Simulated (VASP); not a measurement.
# Na3ScTlP3 (P4mm) in VASP: further runs

Runs on Na3ScTlP3. Level: PBE. Tasks: single point, relaxation of cell and atoms.

Program: VASP 6.6.1. These are calculated values, not measurements. Logs are shortened: lines on timing, memory, paths and dates and some standing lists are left out, and cuts for length are marked.

## Step 1: The cell of the first run

It takes space group P4mm (No. 99, tetragonal). Conventional cell: a = 5.075 Å, b = 5.075 Å, c = 7.773 Å, α = 90.00°, β = 90.00°, γ = 90.00°. Within 4.0 Å of Na (site symmetry 4mm) lie 1 Sc at 3.03 Å and 4 P at 3.48 Å and 4 Na at 3.54 Å and 4 Tl at 3.60 Å. Within 3.8 Å of Na (site symmetry 2mm) lie 3 P at 2.92 to 3.43 Å and 2 Sc at 3.41 Å and 6 Na at 3.54 to 3.59 Å and 2 Tl at 3.77 Å. Sc (site symmetry 4mm) has 8 P at 2.62 to 3.59 Å and 5 Na at 3.03 to 3.41 Å within 3.6 Å. Tl (site symmetry 4mm) has 5 P at 2.68 to 3.27 Å and 8 Na at 3.60 to 3.77 Å within 3.8 Å. P (site symmetry 2mm) has 6 P at 2.61 to 3.59 Å and 2 Sc at 2.62 Å and 3 Na at 2.92 to 3.48 Å and 2 Tl at 3.27 Å within 3.6 Å. P (site symmetry 4mm) has 4 P at 2.61 Å and 1 Tl at 2.68 Å and 4 Na at 3.43 Å and 4 Sc at 3.59 Å within 3.6 Å.

The cell was generated, and may not be a known phase.

## Step 2: Single point, PBE

File INCAR:

```
ALGO = Normal
EDIFF = 1E-6
ENCUT = 500
GGA = PE
GGA_COMPAT = F
ISIF = 2
ISMEAR = 0
LASPH = T
LCHARG = F
LREAL = F
LWAVE = F
NBANDS = 40
NELM = 120
PREC = Accurate
SIGMA = 0.2
```

File KPOINTS:

```
k-points
0
Gamma
  3 3 3
```

File POSCAR:

```
Na3ScTlP3
1.0
    5.0754085677      0.0000000000      0.0000000000
    0.0000000000      5.0754085677      0.0000000000
    0.0000000000      0.0000000000      7.7734685024
Na Sc Tl P
3 1 1 3
Direct
    0.5000000000      0.5000000000      0.6180672707
    0.5000000000      0.0000000000      0.3005050664
    0.0000000000      0.5000000000      0.3005050664
    0.5000000000      0.5000000000      0.0081805298
    0.0000000000      0.0000000000      0.6593190341
    0.5000000000      0.0000000000     -0.0752553388
    0.0000000000      0.5000000000     -0.0752553388
    0.0000000000      0.0000000000      1.0034426704
```

Potentials or basis: VASP PAW PBE potentials, release 64 (Na_pv, Sc_sv, Tl_d, P).

Launch:

```
$ cat potpaw_PBE.64/Na_pv/POTCAR potpaw_PBE.64/Sc_sv/POTCAR potpaw_PBE.64/Tl_d/POTCAR potpaw_PBE.64/P/POTCAR > POTCAR
$ mpirun -np 1 vasp_std > vasp.out
```

OUTCAR:

```text
EDIFF = 1E-6
   ENCUT = 500
   GGA = PE
   ISIF = 2
   ISMEAR = 0
   LASPH = T
   LREAL = F
   NELM = 120
   PREC = Accurate

 ion  position               nearest neighbor table
   1  0.500  0.500  0.618-   4 3.03
   2  0.500  0.000  0.301-
   3  0.000  0.500  0.301-
   4  0.500  0.500  0.008-   6 2.62   7 2.62   6 2.62   7 2.62   1 3.03
   5  0.000  0.000  0.659-   8 2.68   7 3.27   6 3.27   7 3.27   6 3.27
   6  0.500  0.000  0.925-   8 2.61   8 2.61   4 2.62   4 2.62   5 3.27   5 3.27
   7  0.000  0.500  0.925-   8 2.61   8 2.61   4 2.62   4 2.62   5 3.27   5 3.27
   8  0.000  0.000  0.003-   6 2.61   7 2.61   7 2.61   6 2.61   5 2.68

  LATTYP: Found a simple tetragonal cell.
 ALAT       =     5.0754085677
 C/A-ratio  =     1.5315946290

  Lattice vectors:

 A1 = (   5.0754085677,   0.0000000000,   0.0000000000)
 A2 = (   0.0000000000,   5.0754085677,   0.0000000000)
 A3 = (   0.0000000000,   0.0000000000,   7.7734685024)

Analysis of symmetry for initial positions (statically):
=====================================================================
 Subroutine PRICEL returns:
 Original cell was already a primitive cell.

 Routine SETGRP: Setting up the symmetry group for a
 simple tetragonal supercell.

 Subroutine GETGRP returns: Found  8 space group operations
 (whereof  8 operations were pure point group operations)
 out of a pool of 16 trial point group operations.

The static configuration has the point symmetry C_4v.

Analysis of symmetry for dynamics (positions and initial velocities):
=====================================================================
 Subroutine PRICEL returns:
 Original cell was already a primitive cell.

 Routine SETGRP: Setting up the symmetry group for a
 simple tetragonal supercell.

 Subroutine GETGRP returns: Found  8 space group operations
 (whereof  8 operations were pure point group operations)
 out of a pool of 16 trial point group operations.

The dynamic configuration has the point symmetry C_4v.

 Subroutine INISYM returns: Found  8 space group operations
 (whereof  8 operations are pure point group operations),
 and found     1 'primitive' translations

----------------------------------------------------------------------------------------

                                     Primitive cell

  volume of cell :     200.2428

  direct lattice vectors                    reciprocal lattice vectors
     5.075408568  0.000000000  0.000000000     0.197028473  0.000000000  0.000000000
     0.000000000  5.075408568  0.000000000     0.000000000  0.197028473  0.000000000
     0.000000000  0.000000000  7.773468502     0.000000000  0.000000000  0.128642703

  length of vectors
     5.075408568  5.075408568  7.773468502     0.197028473  0.197028473  0.128642703

  position of ions in fractional coordinates (direct lattice)
     0.500000000  0.500000000  0.618067271
     0.500000000  0.000000000  0.300505066
     0.000000000  0.500000000  0.300505066
     0.500000000  0.500000000  0.008180530
     0.000000000  0.000000000  0.659319034
     0.500000000  0.000000000  0.924744661
     0.000000000  0.500000000  0.924744661
     0.000000000  0.000000000  0.003442670

  ion indices of the primitive-cell ions
   primitive index   ion index
                 1           1
                 2           2
                 3           3
                 4           4
                 5           5
                 6           6
                 7           7
                 8           8

----------------------------------------------------------------------------------------

 KPOINTS: k-points

Automatic generation of k-mesh.
 Grid dimensions read from file:
 generate k-points for:    3    3    3

 Generating k-lattice:

  Cartesian coordinates                     Fractional coordinates (reciprocal lattice)
     0.065676158  0.000000000  0.000000000     0.333333333  0.000000000  0.000000000
     0.000000000  0.065676158  0.000000000     0.000000000  0.333333333  0.000000000
     0.000000000  0.000000000  0.042880901     0.000000000  0.000000000  0.333333333

  Length of vectors
     0.065676158  0.065676158  0.042880901

  Shift w.r.t. Gamma in fractional coordinates (k-lattice)
     0.000000000  0.000000000  0.000000000

 Subroutine IBZKPT returns following result:
 ===========================================

 Found      6 irreducible k-points:

 Following reciprocal coordinates:
            Coordinates               Weight
  0.000000  0.000000  0.000000      1.000000
  0.333333  0.000000  0.000000      4.000000
  0.333333  0.333333  0.000000      4.000000
  0.000000  0.000000  0.333333      2.000000
  0.333333  0.000000  0.333333      8.000000
  0.333333  0.333333  0.333333      8.000000
   k-points           NKPTS =      6   k-points in BZ     NKDIM =      6   number of bands    NBANDS=     40
   number of dos      NEDOS =    301   number of ions     NIONS =      8
   total plane-waves  NPLWV =  96000
   dimension x,y,z NGX =    40 NGY =   40 NGZ =   60
   dimension x,y,z NGXF=    80 NGYF=   80 NGZF=  120
   ions per type =               3   1   1   3
   NGX,Y,Z   is equivalent  to a cutoff of  13.10, 13.10, 12.83 a.u.
   NGXF,Y,Z  is equivalent  to a cutoff of  26.20, 26.20, 25.66 a.u.
 SYSTEM =  unknown system
   PREC   = accura    normal or accurate (medium, high low for compatibility)
   ISTART =      0    job   : 0-new  1-cont  2-samecut
   ICHARG =      2    charge: 1-file 2-atom 10-const
   ISPIN  =      1    spin polarized calculation?
   LNONCOLLINEAR =      F non collinear calculations
   LSORBIT =      F    spin-orbit coupling
   LASPH  =      T    aspherical Exc in radial PAW
   ENCUT  =  500.0 eV  36.75 Ry    6.06 a.u.   9.25  9.25 14.17*2*pi/ulx,y,z
   NELM   =    120;   NELMIN=  2; NELMDL= -5     # of ELM steps
   EDIFF  = 0.1E-05   stopping-criterion for ELM
   LREAL  =      F    real-space projection
   EDIFFG = 0.1E-04   stopping-criterion for IOM
   NSW    =      0    number of steps for IOM
   IBRION =     -1    ionic relax: 0-MD 1-quasi-New 2-CG
   NFREE  =      0    steps in history (QN), initial steepest desc. (CG)
   ISIF   =      2    stress and relaxation
   ISYM   =      2    0-nonsym 1-usesym 2-fastsym
   POTIM  = 0.5000    time-step for ionic-motion
   TEBEG  =    0.0;   TEEND  =   0.0 temperature during run
   PSTRESS=    0.0 pullay stress
   NELECT =      60.0000    total number of electrons
   NUPDOWN=      -1.0000    fix difference up-down
   EMIN   =  10.00;   EMAX   =-10.00  energy-range for DOS
   EFERMI =   0.00;   METHOD = LEGACY
   ISMEAR =     0;   SIGMA  =   0.20  broadening in eV -4-tet -1-fermi 0-gaus
   EFERMI_NEDOS =   21; number of points for ismear=-14 and -15
   IALGO  =     38    algorithm
   IMIX   =      4    mixing-type and parameters
     AMIX     =   0.40;   BMIX     =  1.00
     AMIX_MAG =   1.60;   BMIX_MAG =  1.00
  volume/ion in A,a.u.               =      25.03       168.91
  Fermi-wavevector in a.u.,A,eV,Ry     =   1.095485  2.070166 16.328170  1.200087
  Thomas-Fermi vector in A             =   2.231809
   LORBIT       =      0    0 simple, 1 ext, 2 COOP (PROOUT), +10 PAW based schemes
   GGA     = PE    functional components
   LHFCALC =     F    Hartree Fock is set to
   AEXX    =    0.0000 exact exchange contribution
   IVDW    =     0    specifies the selected vdW correction
   LEPSILON=     F    determine dielectric tensor
   LRPA    =     F    only Hartree local field effects (RPA)
 non-spin polarized calculation
 Gauss-broadening in eV      SIGMA  =   0.20
  energy-cutoff  :      500.00
  volume of cell :      200.24
 maximum number of plane-waves:      5092
 NGX is ok and might be reduce to    40

 number of electron      60.0000002 magnetization

 Free energy of the ion-electron system (eV)
  ---------------------------------------------------
  ext. energy  EPLUGINS =         0.00000000
  ---------------------------------------------------
  free energy    TOTEN  =       -30.00338737 eV

  energy without entropy =      -29.98811668  energy(sigma->0) =      -29.99575203

 E-fermi :   3.5724     XC(G=0):  -8.6091

 val. band max:        3.1521783201   @ k =   0.3333   0.0000   0.3333
 cond. band min:       3.6760957270   @ k =   0.3333   0.3333   0.0000
 fundamental gap:      0.5239174070
 Fermi energy:         3.5724424930

 k-point     1 :       0.0000    0.0000    0.0000
  band No.  band energies     occupation
      1     -46.3034      2.00000
      2     -25.0671      2.00000
      3     -24.8949      2.00000
      4     -24.8949      2.00000
      5     -21.3318      2.00000
      6     -21.3318      2.00000
[... 32 lines left out ...]
     39       7.1335      0.00000
     40       7.3624      0.00000

 k-point     2 :       0.3333    0.0000    0.0000
  band No.  band energies     occupation
      1     -46.3034      2.00000
      2     -25.0669      2.00000
      3     -24.8987      2.00000
      4     -24.8948      2.00000
      5     -21.3324      2.00000
      6     -21.3318      2.00000
[... 32 lines left out ...]
     39       7.2458      0.00000
     40       7.3317      0.00000

 k-point     3 :       0.3333    0.3333    0.0000
  band No.  band energies     occupation
      1     -46.3033      2.00000
      2     -25.0667      2.00000
      3     -24.8985      2.00000
      4     -24.8985      2.00000
      5     -21.3324      2.00000
      6     -21.3323      2.00000
[... 32 lines left out ...]
     39       6.8395      0.00000
     40       7.1003      0.00000

 k-point     4 :       0.0000    0.0000    0.3333
  band No.  band energies     occupation
      1     -46.3034      2.00000
      2     -25.0671      2.00000
      3     -24.8949      2.00000
      4     -24.8949      2.00000
      5     -21.3318      2.00000
      6     -21.3318      2.00000
[... 32 lines left out ...]
     39       7.7478      0.00000
     40       7.7502      0.00000

 k-point     5 :       0.3333    0.0000    0.3333
  band No.  band energies     occupation
      1     -46.3034      2.00000
      2     -25.0669      2.00000
      3     -24.8987      2.00000
      4     -24.8948      2.00000
      5     -21.3324      2.00000
      6     -21.3318      2.00000
[... 32 lines left out ...]
     39       7.3810      0.00000
     40       7.5779      0.00000

 k-point     6 :       0.3333    0.3333    0.3333
  band No.  band energies     occupation
      1     -46.3033      2.00000
      2     -25.0667      2.00000
      3     -24.8986      2.00000
      4     -24.8985      2.00000
      5     -21.3324      2.00000
      6     -21.3323      2.00000
[... 32 lines left out ...]
     39       7.0683      0.00000
     40       7.0710      0.00000

------------------------ aborting loop because EDIFF is reached ----------------------------------------

  FORCE on cell =-STRESS in cart. coord.  units (eV):
  Direction    XX          YY          ZZ          XY          YZ          ZX
  --------------------------------------------------------------------------------------
  -------------------------------------------------------------------------------------
  Total       -0.0153998     -0.0153998      0.2122052      0.0000000      0.0000000      0.0000000
  in kB       -0.1232168     -0.1232168      1.6978908      0.0000000      0.0000000      0.0000000
  external PRESSURE =       0.4838191 kB  Pullay stress =       0.0000000 kB

 VOLUME and BASIS-vectors are now :
 -----------------------------------------------------------------------------
  energy-cutoff  :      500.00
  volume of cell :      200.24
      direct lattice vectors                 reciprocal lattice vectors
     5.075408568  0.000000000  0.000000000     0.197028473  0.000000000  0.000000000
     0.000000000  5.075408568  0.000000000     0.000000000  0.197028473  0.000000000
     0.000000000  0.000000000  7.773468502     0.000000000  0.000000000  0.128642703

 POSITION                                       TOTAL-FORCE (eV/Angst)
 -----------------------------------------------------------------------------------
      2.53770      2.53770      4.80453         0.000000      0.000000      0.006148
      2.53770      0.00000      2.33597         0.000000     -0.000000      0.012891
      0.00000      2.53770      2.33597        -0.000000     -0.000000      0.012891
      2.53770      2.53770      0.06359         0.000000      0.000000     -0.032022
      0.00000      0.00000      5.12520         0.000000     -0.000000      0.004948
      2.53770      0.00000      7.18847         0.000000     -0.000000      0.006012
      0.00000      2.53770      7.18847        -0.000000     -0.000000      0.006012
      0.00000      0.00000      0.02676         0.000000     -0.000000     -0.016878
 -----------------------------------------------------------------------------------
    total drift:                               -0.000000      0.000000     -0.002025

  FREE ENERGIE OF THE ION-ELECTRON SYSTEM (eV)
  ---------------------------------------------------
  free  energy   TOTEN  =       -30.0033873743 eV

  energy  without entropy=      -29.9881166786  energy(sigma->0) =      -29.99575203
```

Run time: 55 s. Hardware: 1 thread of Intel Xeon (Emerald Rapids), shared host; peak memory 0.32 GiB.

Results:

```yaml
Free_energy: -30.0034 eV
Pressure: 0.0 GPa
Largest_force: 0.032 eV/Å
Band_gap_on_the_k_mesh: zero (bands 30 and 31 overlap by 0.08 eV)
```

Forces on the atoms (eV/Å):
```
Na   0.000  0.000  0.006
Na   0.000  0.000  0.013
Na   0.000  0.000  0.013
Sc   0.000  0.000 -0.032
Tl   0.000  0.000  0.005
P    0.000  0.000  0.006
P    0.000  0.000  0.006
P    0.000  0.000 -0.017
```

Caveat: the k points lie up to 0.41 Å⁻¹ apart; spin-orbit coupling is left out, which moves the levels of the heavy elements.

[end of part 1 of 2]

The gap in the log of VASP goes by the Fermi energy; the results here count the filled bands.